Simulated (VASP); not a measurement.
# IrBr2F (Amm2) in VASP: single point with PBE

Aim: the single point of IrBr2F with PBE.

All numbers are computed with VASP 6.6.1; they aren't measurements. Logs are shortened: lines on timing, memory, paths and dates and some standing lists are left out, and cuts for length are marked.

## (1) The cell of the first run

The structure is orthorhombic, space group Amm2 (No. 38). The conventional cell has a = 3.975 Å, b = 3.631 Å, c = 12.492 Å, α = 90.00°, β = 90.00°, γ = 90.00°. Ir (site symmetry mm2) has 2 F at 2.04 Å and 2 Br at 2.43 Å within 2.7 Å. Br (site symmetry mm2) has 3 F at 2.92 to 3.95 Å and 4 Ir at 3.26 Å and 10 Br at 3.63 to 3.99 Å within 4.0 Å. Within 3.2 Å of Br (site symmetry mm2) lie 2 Ir at 2.43 Å and 4 F at 2.93 Å. F (site symmetry mm2) has 2 Ir at 2.04 Å within 2.7 Å.

The cell was generated, and may not be a known phase.

## (2) Single point, PBE, collinear spin

The input, INCAR:

```
PREC     = Accurate       # precision mode
ENCUT    = 600            # plane-wave cutoff, eV
EDIFF    = 1E-6           # SCF threshold, eV
ISMEAR   = 0              # smearing method
SIGMA    = 0.15           # smearing width, eV
LREAL    = F              # projectors in reciprocal space
LASPH    = T              # aspherical terms in the spheres
NELM     = 200            # most SCF steps
ALGO     = Normal         # electronic algorithm
ISIF     = 2              # what is computed and relaxed
LWAVE    = F              # write WAVECAR
LCHARG   = F              # write CHGCAR
ISPIN    = 2              # spin polarisation
MAGMOM   = 1 0 0 0        # initial moments
LORBIT   = 11             # projections on sites
LMAXMIX  = 4              # l up to which the mixer works
GGA      = PE             # functional
NBANDS   = 27             # bands
GGA_COMPAT= F
```

The input, KPOINTS:

```
Automatic mesh
0
Gamma
  3 3 3
```

The input, POSCAR:

```
IrBr2F
1.0
    3.9749308678      0.0000000000      0.0000000000
    0.0000000000      1.8157449966      6.2459619260
    0.0000000000     -1.8157449966      6.2459619260
Ir Br F
1 2 1
Direct
    0.0000000000      0.0044636597      0.0044636597
    0.5000000000      0.6519212348      0.6519212348
    0.0000000000      0.3752164873      0.3752164873
    0.5000000000      0.9683980982      0.9683980982
```

Potentials or basis: VASP PAW PBE potentials, release 64 (Ir, Br, F).

Started as:

```console
> cat potpaw_PBE.64/Ir/POTCAR potpaw_PBE.64/Br/POTCAR potpaw_PBE.64/F/POTCAR > POTCAR
> mpirun -np 1 vasp_std > vasp.out
```

OUTCAR:

```text
PREC = Accurate
   ENCUT = 600
   EDIFF = 1E-6
   ISMEAR = 0
   LREAL = F
   LASPH = T
   NELM = 200
   ISIF = 2
   ISPIN = 2
   LORBIT = 11
   GGA = PE

 ion  position               nearest neighbor table
   1  0.000  0.004  0.004-   4 2.04   4 2.04   3 2.43   3 2.43
   2  0.500  0.652  0.652-
   3  0.000  0.375  0.375-   1 2.43   1 2.43
   4  0.500  0.968  0.968-   1 2.04   1 2.04

  LATTYP: Found a base centered orthorhombic cell.
 ALAT       =     3.6314899932
 B/A-ratio  =     3.4398893775
 C/A-ratio  =     1.0945729921

  Lattice vectors:

 A1 = (   0.0000000000,   1.8157449966,  -6.2459619260)
 A2 = (   0.0000000000,   1.8157449966,   6.2459619260)
 A3 = (   3.9749308678,   0.0000000000,   0.0000000000)

Analysis of symmetry for initial positions (statically):
=====================================================================
 Subroutine PRICEL returns:
 Original cell was already a primitive cell.

 Routine SETGRP: Setting up the symmetry group for a
 base centered orthorhombic supercell.

 Subroutine GETGRP returns: Found  4 space group operations
 (whereof  4 operations were pure point group operations)
 out of a pool of  8 trial point group operations.

The static configuration has the point symmetry C_2v.

Analysis of symmetry for dynamics (positions and initial velocities):
=====================================================================
 Subroutine PRICEL returns:
 Original cell was already a primitive cell.

 Routine SETGRP: Setting up the symmetry group for a
 base centered orthorhombic supercell.

 Subroutine GETGRP returns: Found  4 space group operations
 (whereof  4 operations were pure point group operations)
 out of a pool of  8 trial point group operations.

The dynamic configuration has the point symmetry C_2v.

Analysis of structural, dynamic, and magnetic symmetry:
=====================================================================
 Subroutine PRICEL returns:
 Original cell was already a primitive cell.

 Routine SETGRP: Setting up the symmetry group for a
 base centered orthorhombic supercell.

 Subroutine GETGRP returns: Found  4 space group operations
 (whereof  4 operations were pure point group operations)
 out of a pool of  8 trial point group operations.

The overall configuration has the point symmetry C_2v.

 Subroutine INISYM returns: Found  4 space group operations
 (whereof  4 operations are pure point group operations),
 and found     1 'primitive' translations

----------------------------------------------------------------------------------------

                                     Primitive cell

  volume of cell :      90.1600

  direct lattice vectors                    reciprocal lattice vectors
     3.974930868  0.000000000  0.000000000     0.251576702  0.000000000  0.000000000
     0.000000000  1.815744997  6.245961926     0.000000000  0.275369064  0.080051721
     0.000000000 -1.815744997  6.245961926     0.000000000 -0.275369064  0.080051721

  length of vectors
     3.974930868  6.504534593  6.504534593     0.251576702  0.286768895  0.286768895

  position of ions in fractional coordinates (direct lattice)
     0.000000000  0.004463660  0.004463660
     0.500000000  0.651921235  0.651921235
     0.000000000  0.375216487  0.375216487
     0.500000000  0.968398098  0.968398098

  ion indices of the primitive-cell ions
   primitive index   ion index
                 1           1
                 2           2
                 3           3
                 4           4

----------------------------------------------------------------------------------------

 KPOINTS: Automatic mesh

Automatic generation of k-mesh.
 Grid dimensions read from file:
 generate k-points for:    3    3    3

 Generating k-lattice:

  Cartesian coordinates                     Fractional coordinates (reciprocal lattice)
     0.083858901  0.000000000  0.000000000     0.333333333  0.000000000  0.000000000
     0.000000000  0.091789688  0.026683907     0.000000000  0.333333333  0.000000000
     0.000000000 -0.091789688  0.026683907     0.000000000  0.000000000  0.333333333

  Length of vectors
     0.083858901  0.095589632  0.095589632

  Shift w.r.t. Gamma in fractional coordinates (k-lattice)
     0.000000000  0.000000000  0.000000000

 Subroutine IBZKPT returns following result:
 ===========================================

 Found      8 irreducible k-points:

 Following reciprocal coordinates:
            Coordinates               Weight
  0.000000  0.000000  0.000000      1.000000
  0.333333  0.000000  0.000000      2.000000
  0.000000  0.333333  0.000000      4.000000
  0.333333  0.333333  0.000000      8.000000
  0.000000  0.333333  0.333333      2.000000
  0.333333  0.333333  0.333333      4.000000
  0.000000 -0.333333  0.333333      2.000000
  0.333333 -0.333333  0.333333      4.000000
   k-points           NKPTS =      8   k-points in BZ     NKDIM =      8   number of bands    NBANDS=     27
   number of dos      NEDOS =    301   number of ions     NIONS =      4
   total plane-waves  NPLWV =  93312
   dimension x,y,z NGX =    32 NGY =   54 NGZ =   54
   dimension x,y,z NGXF=    64 NGYF=  108 NGZF=  108
   ions per type =               1   2   1
   NGX,Y,Z   is equivalent  to a cutoff of  13.38, 13.80, 13.80 a.u.
   NGXF,Y,Z  is equivalent  to a cutoff of  26.77, 27.60, 27.60 a.u.
 SYSTEM =  unknown system
   PREC   = accura    normal or accurate (medium, high low for compatibility)
   ISTART =      0    job   : 0-new  1-cont  2-samecut
   ICHARG =      2    charge: 1-file 2-atom 10-const
   ISPIN  =      2    spin polarized calculation?
   LNONCOLLINEAR =      F non collinear calculations
   LSORBIT =      F    spin-orbit coupling
   LASPH  =      T    aspherical Exc in radial PAW
   ENCUT  =  600.0 eV  44.10 Ry    6.64 a.u.   7.94 12.99 12.99*2*pi/ulx,y,z
   NELM   =    200;   NELMIN=  2; NELMDL= -5     # of ELM steps
   EDIFF  = 0.1E-05   stopping-criterion for ELM
   LREAL  =      F    real-space projection
   EDIFFG = 0.1E-04   stopping-criterion for IOM
   NSW    =      0    number of steps for IOM
   IBRION =     -1    ionic relax: 0-MD 1-quasi-New 2-CG
   NFREE  =      0    steps in history (QN), initial steepest desc. (CG)
   ISIF   =      2    stress and relaxation
   ISYM   =      2    0-nonsym 1-usesym 2-fastsym
   POTIM  = 0.5000    time-step for ionic-motion
   TEBEG  =    0.0;   TEEND  =   0.0 temperature during run
   PSTRESS=    0.0 pullay stress
   NELECT =      30.0000    total number of electrons
   NUPDOWN=      -1.0000    fix difference up-down
   EMIN   =  10.00;   EMAX   =-10.00  energy-range for DOS
   EFERMI =   0.00;   METHOD = LEGACY
   ISMEAR =     0;   SIGMA  =   0.15  broadening in eV -4-tet -1-fermi 0-gaus
   EFERMI_NEDOS =   21; number of points for ismear=-14 and -15
   IALGO  =     38    algorithm
   IMIX   =      4    mixing-type and parameters
     AMIX     =   0.40;   BMIX     =  1.00
     AMIX_MAG =   1.60;   BMIX_MAG =  1.00
  volume/ion in A,a.u.               =      22.54       152.11
  Fermi-wavevector in a.u.,A,eV,Ry     =   1.134429  2.143760 17.509735  1.286929
  Thomas-Fermi vector in A             =   2.271133
   LORBIT       =     11    0 simple, 1 ext, 2 COOP (PROOUT), +10 PAW based schemes
   GGA     = PE    functional components
   LHFCALC =     F    Hartree Fock is set to
   AEXX    =    0.0000 exact exchange contribution
   IVDW    =     0    specifies the selected vdW correction
   LEPSILON=     F    determine dielectric tensor
   LRPA    =     F    only Hartree local field effects (RPA)
 spin polarized calculation
 Gauss-broadening in eV      SIGMA  =   0.15
  energy-cutoff  :      600.00
  volume of cell :       90.16
 maximum number of plane-waves:      3028
 NGX is ok and might be reduce to    32
   NGX = 15   NGY = 25   NGZ = 25

 number of electron      30.0000000 magnetization       0.0005435

 number of electron      30.0000000 magnetization      -0.0002112

 Free energy of the ion-electron system (eV)
  ---------------------------------------------------
  ext. energy  EPLUGINS =         0.00000000
  ---------------------------------------------------
  free energy    TOTEN  =       -13.76185706 eV

  energy without entropy =      -13.74542840  energy(sigma->0) =      -13.75364273

 E-fermi :   2.1262     XC(G=0):  -9.3031

 val. band max:        1.9896849530   @ k =   0.0000  -0.3333   0.3333
 cond. band min:       2.1620414346   @ k =   0.0000   0.0000   0.0000
 fundamental gap:      0.1723564816
 Fermi energy:         2.1261794726

 spin component 1

 k-point     1 :       0.0000    0.0000    0.0000
  band No.  band energies     occupation
      1     -21.9017      1.00000
      2     -13.9976      1.00000
      3     -11.7639      1.00000
      4      -4.8142      1.00000
      5      -3.7671      1.00000
      6      -3.4949      1.00000
[... 19 lines left out ...]
     26      15.3446      0.00000
     27      15.6982      0.00000
[... 186 lines left out ...]
      4      -5.9550      1.00000
      5      -4.0003      1.00000
      6      -3.9012      1.00000
[... 19 lines left out ...]
     26      14.2170      0.00000
     27      15.2057      0.00000
 Fermi energy:         2.1261794726

 spin component 2

 k-point     1 :       0.0000    0.0000    0.0000
  band No.  band energies     occupation
      1     -21.9017      1.00000
      2     -13.9976      1.00000
      3     -11.7640      1.00000
      4      -4.8142      1.00000
      5      -3.7671      1.00000
      6      -3.4949      1.00000
[... 19 lines left out ...]
     26      15.3445      0.00000
     27      15.6982      0.00000
[... 187 lines left out ...]
      5      -4.0003      1.00000
      6      -3.9012      1.00000
[... 19 lines left out ...]
     26      14.2170      0.00000
     27      15.2056      0.00000

------------------------ aborting loop because EDIFF is reached ----------------------------------------

  FORCE on cell =-STRESS in cart. coord.  units (eV):
  Direction    XX          YY          ZZ          XY          YZ          ZX
  --------------------------------------------------------------------------------------
  -------------------------------------------------------------------------------------
  Total        0.2333498     -0.0167610      0.1314876      0.0000000      0.0000000      0.0000000
  in kB        4.1467155     -0.2978489      2.3365846      0.0000000      0.0000000      0.0000000
  external PRESSURE =       2.0618171 kB  Pullay stress =       0.0000000 kB

 VOLUME and BASIS-vectors are now :
 -----------------------------------------------------------------------------
  energy-cutoff  :      600.00
  volume of cell :       90.16
      direct lattice vectors                 reciprocal lattice vectors
     3.974930868  0.000000000  0.000000000     0.251576702  0.000000000  0.000000000
     0.000000000  1.815744997  6.245961926     0.000000000  0.275369064  0.080051721
     0.000000000 -1.815744997  6.245961926     0.000000000 -0.275369064  0.080051721

 POSITION                                       TOTAL-FORCE (eV/Angst)
 -----------------------------------------------------------------------------------
      0.00000      0.00000      0.05576         0.000000      0.000000      0.124466
      1.98747      0.00000      8.14375         0.000000      0.000000      0.013423
      0.00000      0.00000      4.68718         0.000000      0.000000     -0.068663
      1.98747      0.00000     12.09716         0.000000      0.000000     -0.069227
 -----------------------------------------------------------------------------------
    total drift:                                0.000000      0.000000      0.000568

  FREE ENERGIE OF THE ION-ELECTRON SYSTEM (eV)
  ---------------------------------------------------
  free  energy   TOTEN  =       -13.7618570551 eV

  energy  without entropy=      -13.7454283953  energy(sigma->0) =      -13.75364273

 total charge

# of ion       s       p       d       tot
------------------------------------------
    1        0.464   0.406   6.937   7.808
    2        1.624   3.142   0.010   4.776
    3        1.628   3.112   0.066   4.805
    4        1.739   4.330   0.000   6.068
--------------------------------------------------
tot          5.455  10.990   7.012  23.457

 magnetization (x)

# of ion       s       p       d       tot
------------------------------------------
    1       -0.000  -0.000  -0.000  -0.000
    2       -0.000  -0.000  -0.000  -0.000
    3        0.000   0.000  -0.000   0.000
    4       -0.000   0.000   0.000   0.000
--------------------------------------------------
tot         -0.000  -0.000  -0.000  -0.000
```

It took 89 s on 1 thread of Intel Xeon 8481C, shared host; peak memory 0.38 GiB.

Results:

| Property | Result |
| --- | --- |
| Free energy | -13.7619 eV |
| Pressure | 0.2 GPa |
| Largest force | 0.124 eV/Å |
| Band gap on the k mesh | zero (filled and empty bands overlap) |
| Net moment | 0.00 μB per cell |
| Valence electrons inside the program's atomic spheres | Ir 7.81; Br 4.78, 4.80; F 6.07 |

Forces in eV/Å, atoms in the order of the input:
```
Ir   0.000  0.000  0.124
Br   0.000  0.000  0.013
Br   0.000  0.000 -0.069
F    0.000  0.000 -0.069
```

Stress tensor (GPa, compression positive):
```
 0.41  0.00  0.00
 0.00 -0.03  0.00
 0.00  0.00  0.23
```

Levels at points of the mesh, in eV from the Fermi level:
Spin up:
```csv
k point,band 13,band 14,band 15,band 16,band 17,band 18
"(0.00, 0.00, 0.00)",-1.12,-0.58,0.04,0.19,0.80,2.25
```
Spin down:
```csv
k point,band 13,band 14,band 15,band 16,band 17,band 18
"(0.00, 0.00, 0.00)",-1.12,-0.58,0.04,0.19,0.80,2.25
```

Caveat: the k points lie up to 0.60 Å⁻¹ apart; spin-orbit coupling is left out, which moves the levels of the heavy elements.

The gap in the log of VASP goes by the Fermi energy; the results here count the filled bands.